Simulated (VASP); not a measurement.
Runs of VASP 6.6.1 on Ga. The structure is that of space group I4/mmm (No. 139), or close to it. The cells are those of the table. 

| cell | cutoff (eV) | gap on the mesh (eV) | pressure (GPa) |
| --- | --- | --- | --- |
| a = 2.972, b = 2.972, c = 2.956 Å, angles 123.5, 123.5, 82.8°, 1 atom | 520 | none | (a) |
| a = 2.995 Å, angles 123.9, 123.9, 83.4°, 1 atom | 400 | none | 3.3 |
| a = 3.019 Å, angles 124.6, 124.6, 82.3°, 1 atom | 520 | none | 3.1 |
| a = 3.005 Å, angles 123.9, 123.9, 83.4°, 1 atom | 400 | none | 2.6 |

Alike in all rows: task electric field gradients; level PBE; potentials or basis VASP PAW PBE potentials, release 64 (Ga_d); no spin polarisation; k mesh 14 × 14 × 16; smearing fermi-dirac 0.05 eV.

Q: Estimate the missing entries.

A: (a) 4.4.

Caveats: the cell stands under pressure (at least some runs).

A k mesh can miss the band edges, and the runs leave out spin-orbit coupling on Ga.

A gap of «none» marks levels without a gap at the run's occupations.

Time and hardware: 4 timed runs behind this took 65 s to 4.1 min of wall time each, on one MPI rank of Intel Xeon Platinum 8488C (Sapphire Rapids) or virtual AMD Turin. Launch command: `mpirun -np 1 vasp_std > vasp.out`. The hosts were shared with other jobs.
